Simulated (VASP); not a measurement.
# La (Pm-3m) in VASP: further runs

The runs below take La through relaxation of cell and atoms, with PBE.

All numbers are computed with VASP 6.6.1; they aren't measurements. Logs are shortened: lines on timing, memory, paths and dates and some standing lists are left out, and cuts for length are marked.

## 1. The cell of the first run

The structure is cubic, space group Pm-3m (No. 221). The conventional cell has a = 3.317 Å, b = 3.317 Å, c = 3.317 Å, α = 90.00°, β = 90.00°, γ = 90.00°. Within 4.4 Å of La (site symmetry m-3m) lie 6 La at 3.32 Å.

This isn't the form of La at room conditions, which is double hcp.

## 2. Relaxation of cell and atoms, PBE, target pressure 0.16 GPa, at which the enthalpy is minimised

INCAR reads:

```
SYSTEM = La
ALGO     = Normal         ! electronic algorithm
EDIFF    = 1E-6           ! SCF threshold, eV
EDIFFG   = -0.005         ! ionic threshold
ENCUT    = 600            ! plane-wave cutoff, eV
GGA      = PE             ! functional
IBRION   = 2              ! ionic algorithm
ISIF     = 3              ! what is computed and relaxed
ISMEAR   = -1             ! smearing method
LASPH    = .True.         ! aspherical terms in the spheres
LCHARG   = .False.        ! write CHGCAR
LREAL    = .False.        ! projectors in reciprocal space
LWAVE    = .False.        ! write WAVECAR
NELM     = 100            ! most SCF steps
NSW      = 32             ! ionic steps
PREC     = Accurate       ! precision mode
PSTRESS  = 1.6          
SIGMA    = 0.08           ! smearing width, eV
```

KPOINTS reads:

```
k-points
0
Gamma
  11 11 11
  0 0 0
```

POSCAR reads:

```
La
1.0
    3.3166732306      0.0000000000      0.0000000000
    0.0000000000      3.3166732306      0.0000000000
    0.0000000000      0.0000000000      3.3166732306
La
1
Direct
    0.0000000000      0.0000000000      0.0000000000
```

Potentials or basis: VASP PAW PBE potentials, release 64 (La).

Run with:

```
$ cat potpaw_PBE.64/La/POTCAR > POTCAR
$ mpirun -np 1 vasp_std > vasp.out
```

OUTCAR:

```text
SYSTEM = La
   EDIFF = 1E-6
   EDIFFG = -0.005
   ENCUT = 600
   GGA = PE
   IBRION = 2
   ISIF = 3
   ISMEAR = -1
   LASPH = .True.
   LREAL = .False.
   NELM = 100
   NSW = 32
   PREC = Accurate
   PSTRESS = 1.6

 ion  position               nearest neighbor table
   1  0.000  0.000  0.000-

  LATTYP: Found a simple cubic cell.
 ALAT       =     3.3166732306

  Lattice vectors:

 A1 = (   3.3166732306,   0.0000000000,   0.0000000000)
 A2 = (   0.0000000000,   3.3166732306,   0.0000000000)
 A3 = (   0.0000000000,   0.0000000000,   3.3166732306)

Analysis of symmetry for initial positions (statically):
=====================================================================
 Subroutine PRICEL returns:
 Original cell was already a primitive cell.

 Routine SETGRP: Setting up the symmetry group for a
 simple cubic supercell.

 Subroutine GETGRP returns: Found 48 space group operations
 (whereof 48 operations were pure point group operations)
 out of a pool of 48 trial point group operations.

The static configuration has the point symmetry O_h .

Analysis of symmetry for dynamics (positions and initial velocities):
=====================================================================
 Subroutine PRICEL returns:
 Original cell was already a primitive cell.

 Routine SETGRP: Setting up the symmetry group for a
 simple cubic supercell.

 Subroutine GETGRP returns: Found 48 space group operations
 (whereof 48 operations were pure point group operations)
 out of a pool of 48 trial point group operations.

The dynamic configuration has the point symmetry O_h .

 Subroutine INISYM returns: Found 48 space group operations
 (whereof 48 operations are pure point group operations),
 and found     1 'primitive' translations

----------------------------------------------------------------------------------------

                                     Primitive cell

  volume of cell :      36.4845

  direct lattice vectors                    reciprocal lattice vectors
     3.316673231  0.000000000  0.000000000     0.301506941  0.000000000  0.000000000
     0.000000000  3.316673231  0.000000000     0.000000000  0.301506941  0.000000000
     0.000000000  0.000000000  3.316673231     0.000000000  0.000000000  0.301506941

  length of vectors
     3.316673231  3.316673231  3.316673231     0.301506941  0.301506941  0.301506941

  position of ions in fractional coordinates (direct lattice)
     0.000000000  0.000000000  0.000000000

  ion indices of the primitive-cell ions
   primitive index   ion index
                 1           1

----------------------------------------------------------------------------------------

 KPOINTS: k-points

Automatic generation of k-mesh.
 Grid dimensions read from file:
 generate k-points for:   11   11   11

 Generating k-lattice:

  Cartesian coordinates                     Fractional coordinates (reciprocal lattice)
     0.027409722  0.000000000  0.000000000     0.090909091  0.000000000  0.000000000
     0.000000000  0.027409722  0.000000000     0.000000000  0.090909091  0.000000000
     0.000000000  0.000000000  0.027409722     0.000000000  0.000000000  0.090909091

  Length of vectors
     0.027409722  0.027409722  0.027409722

  Shift w.r.t. Gamma in fractional coordinates (k-lattice)
     0.000000000  0.000000000  0.000000000

 Subroutine IBZKPT returns following result:
 ===========================================

 Found     56 irreducible k-points:

 Following reciprocal coordinates:
            Coordinates               Weight
  0.000000  0.000000  0.000000      1.000000
  0.090909  0.000000  0.000000      6.000000
  0.181818  0.000000  0.000000      6.000000
  0.272727  0.000000  0.000000      6.000000
  0.363636  0.000000  0.000000      6.000000
  0.454545  0.000000  0.000000      6.000000
[... 16 lines left out ...]
  0.181818  0.090909  0.090909     24.000000
  0.272727  0.090909  0.090909     24.000000
 [... further k-points ...]
   k-points           NKPTS =     56   k-points in BZ     NKDIM =     56   number of bands    NBANDS=      9
   number of dos      NEDOS =    301   number of ions     NIONS =      1
   total plane-waves  NPLWV =  21952
   dimension x,y,z NGX =    28 NGY =   28 NGZ =   28
   dimension x,y,z NGXF=    56 NGYF=   56 NGZF=   56
   ions per type =               1
   NGX,Y,Z   is equivalent  to a cutoff of  14.03, 14.03, 14.03 a.u.
   NGXF,Y,Z  is equivalent  to a cutoff of  28.07, 28.07, 28.07 a.u.
 SYSTEM =  La
   PREC   = accura    normal or accurate (medium, high low for compatibility)
   ISTART =      0    job   : 0-new  1-cont  2-samecut
   ICHARG =      2    charge: 1-file 2-atom 10-const
   ISPIN  =      1    spin polarized calculation?
   LNONCOLLINEAR =      F non collinear calculations
   LSORBIT =      F    spin-orbit coupling
   LASPH  =      T    aspherical Exc in radial PAW
   ENCUT  =  600.0 eV  44.10 Ry    6.64 a.u.   6.62  6.62  6.62*2*pi/ulx,y,z
   NELM   =    100;   NELMIN=  2; NELMDL= -5     # of ELM steps
   EDIFF  = 0.1E-05   stopping-criterion for ELM
   LREAL  =      F    real-space projection
   EDIFFG = -.5E-02   stopping-criterion for IOM
   NSW    =     32    number of steps for IOM
   IBRION =      2    ionic relax: 0-MD 1-quasi-New 2-CG
   NFREE  =      1    steps in history (QN), initial steepest desc. (CG)
   ISIF   =      3    stress and relaxation
   ISYM   =      2    0-nonsym 1-usesym 2-fastsym
   POTIM  = 0.5000    time-step for ionic-motion
   TEBEG  =    0.0;   TEEND  =   0.0 temperature during run
   PSTRESS=    1.6 pullay stress
   NELECT =      11.0000    total number of electrons
   NUPDOWN=      -1.0000    fix difference up-down
   EMIN   =  10.00;   EMAX   =-10.00  energy-range for DOS
   EFERMI =   0.00;   METHOD = LEGACY
   ISMEAR =    -1;   SIGMA  =   0.08  broadening in eV -4-tet -1-fermi 0-gaus
   EFERMI_NEDOS =   21; number of points for ismear=-14 and -15
   IALGO  =     38    algorithm
   IMIX   =      4    mixing-type and parameters
     AMIX     =   0.40;   BMIX     =  1.00
     AMIX_MAG =   1.60;   BMIX_MAG =  1.00
  volume/ion in A,a.u.               =      36.48       246.21
  Fermi-wavevector in a.u.,A,eV,Ry     =   1.097749  2.074445 16.395739  1.205053
  Thomas-Fermi vector in A             =   2.234114
   LORBIT       =      0    0 simple, 1 ext, 2 COOP (PROOUT), +10 PAW based schemes
   GGA     = PE    functional components
   LHFCALC =     F    Hartree Fock is set to
   AEXX    =    0.0000 exact exchange contribution
   IVDW    =     0    specifies the selected vdW correction
   LEPSILON=     F    determine dielectric tensor
   LRPA    =     F    only Hartree local field effects (RPA)
 conjugate gradient relaxation of ions
 non-spin polarized calculation
  energy-cutoff  :      600.00
  volume of cell :       36.48
 maximum number of plane-waves:      1241
 NGX is ok and might be reduce to    28

 number of electron      10.9999999 magnetization

 Free energy of the ion-electron system (eV)
  ---------------------------------------------------
  ext. energy  EPLUGINS =         0.00000000
  ---------------------------------------------------
  free energy    TOTEN  =        -4.39847222 eV

  energy without entropy =       -4.35002343  energy(sigma->0) =       -4.37424783

 E-fermi :   7.8851     XC(G=0):  -9.5768

 val. band max:        7.8807201145   @ k =   0.4545   0.2727   0.0000
 cond. band min:       7.8964848108   @ k =   0.4545   0.4545   0.2727
 fundamental gap:      0.0157646963
 Fermi energy:         7.8850841345

 k-point     1 :       0.0000    0.0000    0.0000
  band No.  band energies     occupation
      1     -25.2076      2.00000
      2      -7.9092      2.00000
      3      -7.9092      2.00000
      4      -7.9092      2.00000
      5       5.0526      2.00000
      6       6.7651      2.00000
      7       6.7651      2.00000
      8       9.7972      0.00000
      9       9.7972      0.00000

 k-point     2 :       0.0909    0.0000    0.0000
  band No.  band energies     occupation
      1     -25.1890      2.00000
      2      -8.0910      2.00000
      3      -7.8938      2.00000
      4      -7.8938      2.00000
      5       5.2488      2.00000
      6       6.8168      2.00000
      7       7.0306      1.99995
      8       9.7717      0.00000
      9       9.8068      0.00000

 k-point     3 :       0.1818    0.0000    0.0000
  band No.  band energies     occupation
      1     -25.1386      2.00000
      2      -8.5487      2.00000
      3      -7.8519      2.00000
      4      -7.8519      2.00000
      5       5.6907      2.00000
      6       6.9638      1.99998
      7       7.8360      1.29759
      8       9.6949      0.00000
      9       9.8352      0.00000

 k-point     4 :       0.2727    0.0000    0.0000
  band No.  band energies     occupation
      1     -25.0712      2.00000
      2      -9.0949      2.00000
      3      -7.7963      2.00000
      4      -7.7963      2.00000
      5       6.2043      2.00000
      6       7.1800      1.99970
      7       8.9837      0.00000
      8       9.5731      0.00000
      9       9.5984      0.00000
[... 205 lines left out ...]
 k-point    22 :       0.0909    0.0909    0.0909
  band No.  band energies     occupation
      1     -25.1520      2.00000
      2      -8.0785      2.00000
      3      -8.0481      2.00000
      4      -8.0481      2.00000
      5       5.6598      2.00000
      6       7.2176      1.99952
      7       7.2176      1.99952
      8       9.7439      0.00000
      9       9.7455      0.00000

 k-point    23 :       0.1818    0.0909    0.0909
  band No.  band energies     occupation
      1     -25.1018      2.00000
      2      -8.5126      2.00000
      3      -8.0224      2.00000
      4      -8.0044      2.00000
      5       6.1105      2.00000
      6       7.3544      1.99737
      7       7.9526      0.60121
      8       9.6307      0.00000
      9       9.6726      0.00000

 k-point    24 :       0.2727    0.0909    0.0909
  band No.  band energies     occupation
      1     -25.0347      2.00000
      2      -9.0539      2.00000
      3      -7.9633      2.00000
      4      -7.9463      2.00000
      5       6.5993      2.00000
      6       7.5579      1.96705
      7       8.8739      0.00001
      8       9.4639      0.00000
      9       9.4733      0.00000

 [... further k-points ...]

------------------------ aborting loop because EDIFF is reached ----------------------------------------

  FORCE on cell =-STRESS in cart. coord.  units (eV):
  Direction    XX          YY          ZZ          XY          YZ          ZX
  --------------------------------------------------------------------------------------
  -------------------------------------------------------------------------------------
  Total        0.0403835      0.0403835      0.0403835     -0.0000000      0.0000000     -0.0000000
  in kB        1.7733980      1.7733980      1.7733980     -0.0000000      0.0000000     -0.0000000
  external PRESSURE =       0.1733980 kB  Pullay stress =       1.6000000 kB

 VOLUME and BASIS-vectors are now :
 -----------------------------------------------------------------------------
  energy-cutoff  :      600.00
  volume of cell :       36.48
      direct lattice vectors                 reciprocal lattice vectors
     3.316673231  0.000000000  0.000000000     0.301506941  0.000000000  0.000000000
     0.000000000  3.316673231  0.000000000     0.000000000  0.301506941  0.000000000
     0.000000000  0.000000000  3.316673231     0.000000000  0.000000000  0.301506941

 POSITION                                       TOTAL-FORCE (eV/Angst)
 -----------------------------------------------------------------------------------
      0.00000      0.00000      0.00000         0.000000      0.000000      0.000000
 -----------------------------------------------------------------------------------
    total drift:                               -0.000000      0.000000     -0.000000

  FREE ENERGIE OF THE ION-ELECTRON SYSTEM (eV)
  ---------------------------------------------------
  free  energy   TOTEN  =        -4.3984722226 eV

  energy  without entropy=       -4.3500234347  energy(sigma->0) =       -4.37424783

  enthalpy is  TOTEN    =        -4.3620373331 eV   P V=        0.0364348895

 reached required accuracy - stopping structural energy minimisation
```

It took 54 s on 1 thread of Oxide Virtual Turin-like, shared host; peak memory 0.16 GiB.

Results:

```yaml
Free_energy: -4.3985 eV
Pressure_after_relaxing: 0.2 GPa
Band_gap_on_the_k_mesh: zero (an odd number of electrons rules out a gap without spin polarisation)
```

Final structure:
```
La
1.0
     3.31667    0.00000    0.00000
     0.00000    3.31667    0.00000
     0.00000    0.00000    3.31667
La
1
Cartesian
  0.0000 0.0000 0.0000
```

Caveat: the cell is relaxed towards a set pressure, so the run minimises the enthalpy, not the energy; spin-orbit coupling is left out, which moves the levels of the heavy elements.

## 3. Relaxation of cell and atoms, PBE, target pressure 0.16 GPa, at which the enthalpy is minimised

This run uses another cell than the first one, of 40.56 Å³/atom.

INCAR reads:

```
ALGO = Normal ; EDIFF = 1E-7
EDIFFG = -0.005 ; ENCUT = 600
GGA = PE ; IBRION = 2
ISIF = 3 ; ISMEAR = -1
LASPH = T ; LCHARG = F
LREAL = F ; LWAVE = F
NELM = 80 ; NSW = 60
PREC = Accurate ; PSTRESS = 1.6
SIGMA = 0.08
```

KPOINTS reads:

```
k-points
0
Gamma
  11 11 11
```

POSCAR reads:

```
La
1.0
    3.4357697061      0.0000000000      0.0000000000
    0.0000000000      3.4357697061      0.0000000000
    0.0000000000      0.0000000000      3.4357697061
La
1
Direct
    0.0000000000      0.0000000000      0.0000000000
```

Potentials or basis: VASP PAW PBE potentials, release 64 (La).

Run with:

```
$ cat potpaw_PBE.64/La/POTCAR > POTCAR
$ mpirun -np 1 vasp_std > vasp.out
```

OUTCAR:

```text
EDIFF = 1E-7
   EDIFFG = -0.005
   ENCUT = 600
   GGA = PE
   IBRION = 2
   ISIF = 3
   ISMEAR = -1
   LASPH = T
   LREAL = F
   NELM = 80
   NSW = 60
   PREC = Accurate
   PSTRESS = 1.6

 ion  position               nearest neighbor table
   1  0.000  0.000  0.000-

  LATTYP: Found a simple cubic cell.
 ALAT       =     3.4357697061

  Lattice vectors:

 A1 = (   3.4357697061,   0.0000000000,   0.0000000000)
 A2 = (   0.0000000000,   3.4357697061,   0.0000000000)
 A3 = (   0.0000000000,   0.0000000000,   3.4357697061)

Analysis of symmetry for initial positions (statically):
=====================================================================
 Subroutine PRICEL returns:
 Original cell was already a primitive cell.

 Routine SETGRP: Setting up the symmetry group for a
 simple cubic supercell.

 Subroutine GETGRP returns: Found 48 space group operations
 (whereof 48 operations were pure point group operations)
 out of a pool of 48 trial point group operations.

The static configuration has the point symmetry O_h .

Analysis of symmetry for dynamics (positions and initial velocities):
[... 165 lines left out ...]
  -------------------------------------------------------------------------------------
  Total       -0.4756978     -0.4756978     -0.4756978      0.0000000     -0.0000000      0.0000000
  in kB      -18.7918528    -18.7918528    -18.7918528      0.0000000     -0.0000000      0.0000000
  external PRESSURE =     -20.3918528 kB  Pullay stress =       1.6000000 kB
[... 98 lines left out ...]
--------------------------------------- Ionic step        4  -------------------------------------------

 number of electron      10.9999999 magnetization

 Free energy of the ion-electron system (eV)
  ---------------------------------------------------
  ext. energy  EPLUGINS =         0.00000000
  ---------------------------------------------------
  free energy    TOTEN  =        -4.39897437 eV

  energy without entropy =       -4.35045550  energy(sigma->0) =       -4.37471494

 E-fermi :   7.8763     XC(G=0):  -9.5731

 val. band max:        7.8709879785   @ k =   0.4545   0.2727   0.0000
 cond. band min:       7.8885411396   @ k =   0.4545   0.4545   0.2727
 fundamental gap:      0.0175531611
 Fermi energy:         7.8762663392

 k-point     1 :       0.0000    0.0000    0.0000
  band No.  band energies     occupation
      1     -25.2169      2.00000
      2      -7.9206      2.00000
      3      -7.9206      2.00000
      4      -7.9206      2.00000
      5       5.0427      2.00000
      6       6.7579      2.00000
      7       6.7579      2.00000
      8       9.7859      0.00000
      9       9.7859      0.00000
[... 265 lines left out ...]
 k-point    24 :       0.2727    0.0909    0.0909
  band No.  band energies     occupation
      1     -25.0445      2.00000
      2      -9.0626      2.00000
      3      -7.9745      2.00000
      4      -7.9576      2.00000
      5       6.5887      2.00000
      6       7.5497      1.96681
      7       8.8633      0.00001
      8       9.4534      0.00000
      9       9.4625      0.00000

 [... further k-points ...]

------------------------ aborting loop because EDIFF is reached ----------------------------------------

  FORCE on cell =-STRESS in cart. coord.  units (eV):
  Direction    XX          YY          ZZ          XY          YZ          ZX
  --------------------------------------------------------------------------------------
  -------------------------------------------------------------------------------------
  Total        0.0363786      0.0363786      0.0363786     -0.0000000     -0.0000000     -0.0000000
  in kB        1.5960853      1.5960853      1.5960853     -0.0000000     -0.0000000     -0.0000000
  external PRESSURE =      -0.0039147 kB  Pullay stress =       1.6000000 kB
[... 20 lines left out ...]
  energy  without entropy=       -4.3504555048  energy(sigma->0) =       -4.37471494

  enthalpy is  TOTEN    =        -4.3625065488 eV   P V=        0.0364678231

 reached required accuracy - stopping structural energy minimisation
```

OSZICAR:

```text
N       E                     dE             d eps       ncg     rms          rms(c)
DAV:   1     0.109003554683E+03    0.10900E+03   -0.41873E+03  1008   0.168E+03
DAV:   2     0.308427149944E+01   -0.10592E+03   -0.10488E+03  1616   0.208E+02
[... 36 lines left out ...]
DAV:   1    -0.439943194249E+01   -0.38771E-03   -0.12449E-02  1572   0.127E+00    0.104E-01
DAV:   2    -0.439901897151E+01    0.41297E-03   -0.12614E-03  1752   0.448E-01    0.345E-02
DAV:   3    -0.439897146363E+01    0.47508E-04   -0.27821E-04  1896   0.180E-01    0.978E-03
DAV:   4    -0.439897195559E+01   -0.49196E-06   -0.71477E-06  1753   0.317E-02    0.585E-03
DAV:   5    -0.439897379783E+01   -0.18422E-05   -0.31026E-06  1736   0.204E-02    0.229E-03
DAV:   6    -0.439897439307E+01   -0.59524E-06   -0.59414E-07  1821   0.102E-02    0.209E-04
DAV:   7    -0.439897437184E+01    0.21229E-07   -0.10235E-08   842   0.146E-03
   4 F= -.43625065E+01 E0= -.43382471E+01  d E =-.280030E-01
```

Run time: 2.6 min. Hardware: 1 thread of Oxide Virtual Turin-like, shared host; peak memory 0.16 GiB.

What came out:

| Quantity | Value |
| --- | --- |
| Free energy | -4.3990 eV |
| Relaxed volume | 36.52 Å³/atom |
| Relaxed cell | a = 3.318 Å, b = 3.318 Å, c = 3.318 Å, α = 90.00°, β = 90.00°, γ = 90.00° |
| Space group after relaxing (to 0.1 Å) | Pm-3m (No. 221) |
| Energy change on relaxing (the run minimises the enthalpy) | -24.0 meV/atom |
| Ionic steps | 4 |
| Pressure after relaxing | 0.2 GPa |
| Band gap on the k mesh | zero (an odd number of electrons rules out a gap without spin polarisation) |

Step by step:
```tsv
step	energy change (eV)	largest force (eV/Å)	pressure (GPa)	volume (Å³)
1	0.0000	0.0000	-1.88	40.56
2	-0.0228	0.0000	-0.49	37.60
3	-0.0240	0.0000	0.11	36.60
4	-0.0240	0.0000	0.16	36.52
```

Final structure:
```
CELL_PARAMETERS angstrom
3.31767 0.00000 0.00000
0.00000 3.31767 0.00000
0.00000 0.00000 3.31767
ATOMIC_POSITIONS crystal
La 0.00000 0.00000 0.00000
```

Caveat: the cell is relaxed towards a set pressure, so the run minimises the enthalpy, not the energy; spin-orbit coupling is left out, which moves the levels of the heavy elements.
